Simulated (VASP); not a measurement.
# Ag27Br26 (a cell with a defect) in VASP: single point with PBE

Aim: the single point of Ag27Br26 (a cell with a defect) with PBE.

Program: VASP 6.6.1. These are calculated values, not measurements. Logs are shortened: lines on timing, memory, paths and dates and some standing lists are left out, and cuts for length are marked.

## (1) The cell of the first run

The cell holds a defect, 53 atoms: a = 12.177 Å, b = 12.177 Å, c = 12.177 Å, α = 60.00°, β = 60.00°, γ = 60.00°.

## (2) Single point, PBE (atoms taken out, then relaxed in part)

The input, INCAR:

```
  PREC = Accurate
  ENCUT = 520
  EDIFF = 1E-6
  ISMEAR = -1
  SIGMA = 0.01
  LREAL = Auto
  LASPH = True
  NELM = 80
  ALGO = Normal
  ISIF = 2
  LWAVE = False
  LCHARG = True
  GGA = PE
  LELF = True
  LVHAR = True
  NBANDS = 272
  NELECT = 478.0
  LUSENCCL = False
```

The input, KPOINTS:

```
Automatic mesh
0
Gamma
  2 2 2
```

The input, POSCAR:

```
Ag27Br26
1.0
    0.0000000000      8.6104500000      8.6104500000
    8.6104500000      0.0000000000      8.6104500000
    8.6104500000      8.6104500000      0.0000000000
Ag Br
27 26
Direct
   -0.0006588813     -0.0006588813     -0.0006588813
   -0.0016618570     -0.0016618570      0.3349951903
   -0.0006588813     -0.0006588813      0.6686433106
   -0.0016618570      0.3349951903     -0.0016618570
   -0.0016618570      0.3349951903      0.3349951903
    0.0001986342      0.3331346991      0.6666666667
   -0.0006588813      0.6686433106     -0.0006588813
    0.0001986342      0.6666666667      0.3331346991
    0.0001986342      0.6666666667      0.6666666667
    0.3349951903     -0.0016618570     -0.0016618570
    0.3349951903     -0.0016618570      0.3349951903
    0.3331346991      0.0001986342      0.6666666667
    0.3349951903      0.3349951903     -0.0016618570
    0.3339922146      0.3339922146      0.3339922146
    0.3339922146      0.3339922146      0.6646900227
    0.3331346991      0.6666666667      0.0001986342
    0.3339922146      0.6646900227      0.3339922146
    0.3331346991      0.6666666667      0.6666666667
    0.6686433106     -0.0006588813     -0.0006588813
    0.6666666667      0.0001986342      0.3331346991
    0.6666666667      0.0001986342      0.6666666667
    0.6666666667      0.3331346991      0.0001986342
    0.6646900227      0.3339922146      0.3339922146
    0.6666666667      0.3331346991      0.6666666667
    0.6666666667      0.6666666667      0.0001986342
    0.6666666667      0.6666666667      0.3331346991
    0.6666666667      0.6666666667      0.6666666667
    0.1666666667      0.1666666667      0.4931893849
    0.1666666667      0.1666666667      0.8401439485
    0.1666666667      0.4931893849      0.1666666667
    0.1652708293      0.5004652791      0.5004652791
    0.1666666667      0.4931893849      0.8401439485
    0.1666666667      0.8401439485      0.1666666667
    0.1666666667      0.8401439485      0.4931893849
    0.1680625040      0.8328680542      0.8328680542
    0.4931893849      0.1666666667      0.1666666667
    0.5004652791      0.1652708293      0.5004652791
    0.4931893849      0.1666666667      0.8401439485
    0.5004652791      0.5004652791      0.1652708293
    0.5004652791      0.5004652791      0.5004652791
    0.5010462494      0.5010462494      0.8322870840
    0.4931893849      0.8401439485      0.1666666667
    0.5010462494      0.8322870840      0.5010462494
    0.5010462494      0.8322870840      0.8322870840
    0.8401439485      0.1666666667      0.1666666667
    0.8401439485      0.1666666667      0.4931893849
    0.8328680542      0.1680625040      0.8328680542
    0.8401439485      0.4931893849      0.1666666667
    0.8322870840      0.5010462494      0.5010462494
    0.8322870840      0.5010462494      0.8322870840
    0.8328680542      0.8328680542      0.1680625040
    0.8322870840      0.8322870840      0.5010462494
    0.8328680542      0.8328680542      0.8328680542
```

Potentials or basis: VASP PAW PBE potentials, release 64 (Ag, Br).

Started as:

```console
$ cat potpaw_PBE.64/Ag/POTCAR potpaw_PBE.64/Br/POTCAR > POTCAR
$ mpirun -np 1 vasp_std > vasp.out
```

OUTCAR:

```text
PREC = Accurate
   ENCUT = 520
   EDIFF = 1E-6
   ISMEAR = -1
   LREAL = Auto
   LASPH = True
   NELM = 80
   ISIF = 2
   GGA = PE
   NELECT = 478.0

 ion  position               nearest neighbor table
   1  0.999  0.999  0.999-  35 2.87  47 2.87  51 2.87  45 2.88  33 2.88  29 2.88
   2  0.998  0.998  0.335-  33 2.81  45 2.81  34 2.81  46 2.81  52 2.86
   3  0.999  0.999  0.669-  35 2.87  47 2.87  53 2.87  34 2.88  46 2.88  28 2.88
   4  0.998  0.335  0.998-  29 2.81  45 2.81  32 2.81  48 2.81  50 2.86
   5  0.998  0.335  0.335-  46 2.81  48 2.81  28 2.81  30 2.81  49 2.86
   6  0.000  0.333  0.667-  31 2.86  47 2.86  49 2.87  50 2.87  28 2.93  29 2.93
   7  0.999  0.669  0.999-  35 2.87  51 2.87  53 2.87  32 2.88  48 2.88  30 2.88
   8  0.000  0.667  0.333-  31 2.86  51 2.86  49 2.87  52 2.87  30 2.93  33 2.93
   9  0.000  0.667  0.667-  53 2.86  31 2.86  52 2.87  50 2.87  34 2.93  32 2.93
  10  0.335  0.998  0.998-  29 2.81  33 2.81  38 2.81  42 2.81  44 2.86
  11  0.335  0.998  0.335-  34 2.81  42 2.81  36 2.81  28 2.81  43 2.86
  12  0.333  0.000  0.667-  35 2.86  37 2.86  43 2.87  44 2.87  28 2.93  29 2.93
  13  0.335  0.335  0.998-  32 2.81  38 2.81  36 2.81  30 2.81  41 2.86
  14  0.334  0.334  0.334-  39 2.87  37 2.87  31 2.87  30 2.88  36 2.88  28 2.88
  15  0.334  0.334  0.665-  31 2.87  37 2.87  40 2.87  29 2.88  38 2.88  32 2.88
  16  0.333  0.667  0.000-  35 2.86  39 2.86  41 2.87  44 2.87  30 2.93  33 2.93
  17  0.334  0.665  0.334-  31 2.87  39 2.87  40 2.87  33 2.88  34 2.88  42 2.88
  18  0.333  0.667  0.667-  35 2.86  40 2.86  41 2.87  43 2.87  32 2.93  34 2.93
  19  0.669  0.999  0.999-  47 2.87  51 2.87  53 2.87  42 2.88  38 2.88  36 2.88
[... 32 lines left out ...]
  52  0.832  0.832  0.501-  27 2.85   2 2.86  21 2.87   9 2.87   8 2.87  20 2.87
  53  0.833  0.833  0.833-   9 2.86  21 2.86  25 2.86  19 2.87   7 2.87   3 2.87

  LATTYP: Found a face centered cubic cell.
 ALAT       =    17.2209000000

  Lattice vectors:

 A1 = (   0.0000000000,   8.6104500000,   8.6104500000)
 A2 = (   8.6104500000,   0.0000000000,   8.6104500000)
 A3 = (   8.6104500000,   8.6104500000,   0.0000000000)

Analysis of symmetry for initial positions (statically):
=====================================================================
 Subroutine PRICEL returns:
 Original cell was already a primitive cell.

 Routine SETGRP: Setting up the symmetry group for a
 face centered cubic supercell.

 Subroutine GETGRP returns: Found 48 space group operations
 (whereof  6 operations were pure point group operations)
 out of a pool of 48 trial point group operations.

The static configuration has the point symmetry C_3v.
 The point group associated with its full space group is O_h .

Analysis of symmetry for dynamics (positions and initial velocities):
=====================================================================
 Subroutine PRICEL returns:
 Original cell was already a primitive cell.

 Routine SETGRP: Setting up the symmetry group for a
 face centered cubic supercell.

 Subroutine GETGRP returns: Found 48 space group operations
 (whereof  6 operations were pure point group operations)
 out of a pool of 48 trial point group operations.

The dynamic configuration has the point symmetry C_3v.
 The point group associated with its full space group is O_h .

 Subroutine INISYM returns: Found 48 space group operations
 (whereof  6 operations are pure point group operations),
 and found     1 'primitive' translations

----------------------------------------------------------------------------------------

                                     Primitive cell

  volume of cell :    1276.7549

  direct lattice vectors                    reciprocal lattice vectors
     0.000000000  8.610450000  8.610450000    -0.058068974  0.058068974  0.058068974
     8.610450000  0.000000000  8.610450000     0.058068974 -0.058068974  0.058068974
     8.610450000  8.610450000  0.000000000     0.058068974  0.058068974 -0.058068974

  length of vectors
    12.177015168 12.177015168 12.177015168     0.100578414  0.100578414  0.100578414

  position of ions in fractional coordinates (direct lattice)
     0.999341119  0.999341119  0.999341119
     0.998338143  0.998338143  0.334995190
     0.999341119  0.999341119  0.668643311
     0.998338143  0.334995190  0.998338143
     0.998338143  0.334995190  0.334995190
     0.000198634  0.333134699  0.666666667
[... 45 lines left out ...]
     0.832287084  0.832287084  0.501046249
     0.832868054  0.832868054  0.832868054

  ion indices of the primitive-cell ions
   primitive index   ion index
                 1           1
                 2           2
                 3           3
                 4           4
                 5           5
                 6           6
[... 45 lines left out ...]
                52          52
                53          53

----------------------------------------------------------------------------------------

 KPOINTS: Automatic mesh

Automatic generation of k-mesh.
 Grid dimensions read from file:
 generate k-points for:    2    2    2

 Generating k-lattice:

  Cartesian coordinates                     Fractional coordinates (reciprocal lattice)
    -0.029034487  0.029034487  0.029034487     0.500000000  0.000000000  0.000000000
     0.029034487 -0.029034487  0.029034487     0.000000000  0.500000000  0.000000000
     0.029034487  0.029034487 -0.029034487     0.000000000  0.000000000  0.500000000

  Length of vectors
     0.050289207  0.050289207  0.050289207

  Shift w.r.t. Gamma in fractional coordinates (k-lattice)
     0.000000000  0.000000000  0.000000000

 Subroutine IBZKPT returns following result:
 ===========================================

 Found      3 irreducible k-points:

 Following reciprocal coordinates:
            Coordinates               Weight
  0.000000  0.000000  0.000000      1.000000
  0.500000  0.000000  0.000000      4.000000
  0.500000  0.500000  0.000000      3.000000
   k-points           NKPTS =      3   k-points in BZ     NKDIM =      3   number of bands    NBANDS=    272
   number of dos      NEDOS =    301   number of ions     NIONS =     53
   total plane-waves  NPLWV = 884736
   dimension x,y,z NGX =    96 NGY =   96 NGZ =   96
   dimension x,y,z NGXF=   192 NGYF=  192 NGZF=  192
   ions per type =              27  26
   NGX,Y,Z   is equivalent  to a cutoff of  13.11, 13.11, 13.11 a.u.
   NGXF,Y,Z  is equivalent  to a cutoff of  26.21, 26.21, 26.21 a.u.
 SYSTEM =  unknown system
   PREC   = accura    normal or accurate (medium, high low for compatibility)
   ISTART =      0    job   : 0-new  1-cont  2-samecut
   ICHARG =      2    charge: 1-file 2-atom 10-const
   ISPIN  =      1    spin polarized calculation?
   LNONCOLLINEAR =      F non collinear calculations
   LSORBIT =      F    spin-orbit coupling
   LASPH  =      T    aspherical Exc in radial PAW
   ENCUT  =  520.0 eV  38.22 Ry    6.18 a.u.  22.64 22.64 22.64*2*pi/ulx,y,z
   NELM   =     80;   NELMIN=  2; NELMDL= -5     # of ELM steps
   EDIFF  = 0.1E-05   stopping-criterion for ELM
   LREAL  =      T    real-space projection
   EDIFFG = 0.1E-04   stopping-criterion for IOM
   NSW    =      0    number of steps for IOM
   IBRION =     -1    ionic relax: 0-MD 1-quasi-New 2-CG
   NFREE  =      0    steps in history (QN), initial steepest desc. (CG)
   ISIF   =      2    stress and relaxation
   ISYM   =      2    0-nonsym 1-usesym 2-fastsym
   POTIM  = 0.5000    time-step for ionic-motion
   TEBEG  =    0.0;   TEEND  =   0.0 temperature during run
   PSTRESS=    0.0 pullay stress
   NELECT =     478.0000    total number of electrons
   NUPDOWN=      -1.0000    fix difference up-down
   EMIN   =  10.00;   EMAX   =-10.00  energy-range for DOS
   EFERMI =   0.00;   METHOD = LEGACY
   ISMEAR =    -1;   SIGMA  =   0.01  broadening in eV -4-tet -1-fermi 0-gaus
   EFERMI_NEDOS =   21; number of points for ismear=-14 and -15
   IALGO  =     38    algorithm
   IMIX   =      4    mixing-type and parameters
     AMIX     =   0.40;   BMIX     =  1.00
     AMIX_MAG =   1.60;   BMIX_MAG =  1.00
  volume/ion in A,a.u.               =      24.09       162.57
  Fermi-wavevector in a.u.,A,eV,Ry     =   1.179908  2.229704 18.941810  1.392184
  Thomas-Fermi vector in A             =   2.316211
   LORBIT       =      0    0 simple, 1 ext, 2 COOP (PROOUT), +10 PAW based schemes
   GGA     = PE    functional components
   LHFCALC =     F    Hartree Fock is set to
   AEXX    =    0.0000 exact exchange contribution
   IVDW    =     0    specifies the selected vdW correction
   LEPSILON=     F    determine dielectric tensor
   LRPA    =     F    only Hartree local field effects (RPA)
 non-spin polarized calculation
  energy-cutoff  :      520.00
  volume of cell :     1276.75
 maximum number of plane-waves:     34434
 NGX is ok and might be reduce to    96

 number of electron     477.9999987 magnetization

 Free energy of the ion-electron system (eV)
  ---------------------------------------------------
  ext. energy  EPLUGINS =         0.00000000
  ---------------------------------------------------
  free energy    TOTEN  =      -135.26893965 eV

  energy without entropy =     -135.26893965  energy(sigma->0) =     -135.26893965

 E-fermi :   3.7122     XC(G=0):  -9.7345

 val. band max:        3.4644409327   @ k =   0.5000   0.0000   0.0000
 cond. band min:       3.9818765500   @ k =   0.0000   0.0000   0.0000
 fundamental gap:      0.5174356173
 Fermi energy:         3.7122049650

 k-point     1 :       0.0000    0.0000    0.0000
  band No.  band energies     occupation
      1     -11.5944      2.00000
      2     -11.3183      2.00000
      3     -11.3183      2.00000
      4     -11.3183      2.00000
      5     -11.2958      2.00000
      6     -11.2958      2.00000
[... 243 lines left out ...]
    250       6.7579      0.00000
    251       6.8658      0.00000

 k-point     2 :       0.5000    0.0000    0.0000
  band No.  band energies     occupation
      1     -11.5030      2.00000
      2     -11.4898      2.00000
      3     -11.3422      2.00000
      4     -11.3422      2.00000
      5     -11.3046      2.00000
      6     -11.2937      2.00000
[... 243 lines left out ...]
    250       6.6653      0.00000
    251       7.0588      0.00000

 k-point     3 :       0.5000    0.5000    0.0000
  band No.  band energies     occupation
      1     -11.4771      2.00000
      2     -11.4646      2.00000
      3     -11.3792      2.00000
      4     -11.3792      2.00000
      5     -11.3651      2.00000
      6     -11.3299      2.00000
[... 243 lines left out ...]
    250       6.7572      0.00000
    251       6.8013      0.00000
 [bands above 251 left out]

------------------------ aborting loop because EDIFF is reached ----------------------------------------

  FORCE on cell =-STRESS in cart. coord.  units (eV):
  Direction    XX          YY          ZZ          XY          YZ          ZX
  --------------------------------------------------------------------------------------
  -------------------------------------------------------------------------------------
  Total        5.5618280      5.5618280      5.5618280      0.0000000      0.0000000     -0.0000000
  in kB        6.9794402      6.9794402      6.9794402      0.0000000      0.0000000     -0.0000000
  external PRESSURE =       6.9794402 kB  Pullay stress =       0.0000000 kB

 VOLUME and BASIS-vectors are now :
 -----------------------------------------------------------------------------
  energy-cutoff  :      520.00
  volume of cell :     1276.75
      direct lattice vectors                 reciprocal lattice vectors
     0.000000000  8.610450000  8.610450000    -0.058068974  0.058068974  0.058068974
     8.610450000  0.000000000  8.610450000     0.058068974 -0.058068974  0.058068974
     8.610450000  8.610450000  0.000000000     0.058068974  0.058068974 -0.058068974

 POSITION                                       TOTAL-FORCE (eV/Angst)
 -----------------------------------------------------------------------------------
     17.20955     17.20955     17.20955        -0.001867     -0.001867     -0.001867
     11.48060     11.48060     17.19228         0.000000      0.000000     -0.016849
     14.36210     14.36210     17.20955         0.001867      0.001867     -0.001867
     11.48060     17.19228     11.48060         0.000000     -0.016849     -0.000000
      5.76892     11.48060     11.48060         0.016849      0.000000     -0.000000
      8.60874      5.74201      2.87015        -0.001019      0.001019     -0.000000
[... 45 lines left out ...]
     11.48060     11.48060     14.33273         0.000000      0.000000      0.030464
     14.34274     14.34274     14.34274         0.014837      0.014837      0.014837
 -----------------------------------------------------------------------------------
    total drift:                                0.000010      0.000010      0.000010

  FREE ENERGIE OF THE ION-ELECTRON SYSTEM (eV)
  ---------------------------------------------------
  free  energy   TOTEN  =      -135.2689396450 eV

  energy  without entropy=     -135.2689396450  energy(sigma->0) =     -135.26893965
```

It took 4.1 min on 1 × NVIDIA H100 80GB with 1 thread of AMD EPYC 7R13 (Zen 3), shared host; peak memory 2.5 GiB.

Results:

| Item | Value |
| --- | --- |
| Free energy | -135.2689 eV |
| Largest force | 0.030 eV/Å |

Forces in eV/Å, atoms in the order of the input:
```
Ag  -0.002 -0.002 -0.002
Ag   0.000  0.000 -0.017
Ag   0.002  0.002 -0.002
Ag   0.000 -0.017  0.000
Ag   0.017  0.000  0.000
Ag  -0.001  0.001  0.000
Ag   0.002 -0.002  0.002
Ag  -0.001  0.000  0.001
Ag   0.000  0.001  0.001
Ag  -0.017  0.000  0.000
Ag   0.000  0.017  0.000
Ag   0.001 -0.001  0.000
Ag   0.000  0.000  0.017
Ag   0.002  0.002  0.002
Ag  -0.002 -0.002  0.002
Ag   0.001  0.000 -0.001
Ag  -0.002  0.002 -0.002
Ag   0.000 -0.001 -0.001
Ag  -0.002  0.002  0.002
Ag   0.000 -0.001  0.001
Ag   0.001  0.000  0.001
Ag   0.000  0.001 -0.001
Ag   0.002 -0.002 -0.002
Ag  -0.001  0.000 -0.001
Ag   0.001  0.001  0.000
Ag  -0.001 -0.001  0.000
Ag   0.000  0.000  0.000
Br  -0.001 -0.001  0.000
Br   0.001  0.001  0.000
Br  -0.001  0.000 -0.001
Br  -0.015  0.015  0.015
Br   0.000  0.001 -0.001
Br   0.001  0.000  0.001
Br   0.000 -0.001  0.001
Br   0.015 -0.015 -0.015
Br   0.000 -0.001 -0.001
Br   0.015 -0.015  0.015
Br   0.001  0.000 -0.001
Br   0.015  0.015 -0.015
Br  -0.015 -0.015 -0.015
Br   0.000  0.000 -0.030
Br   0.001 -0.001  0.000
Br   0.000 -0.030  0.000
Br   0.030  0.000  0.000
Br   0.000  0.001  0.001
Br  -0.001  0.000  0.001
Br  -0.015  0.015 -0.015
Br  -0.001  0.001  0.000
Br  -0.030  0.000  0.000
Br   0.000  0.030  0.000
Br  -0.015 -0.015  0.015
Br   0.000  0.000  0.030
Br   0.015  0.015  0.015
```

Caveat: the cell carries a net charge on a neutralising background, which shifts energy and pressure; the cell differs from its parent crystal (atoms taken out, then relaxed in part); the cell is charged against a uniform background, so pressure and absolute levels hang on convention.
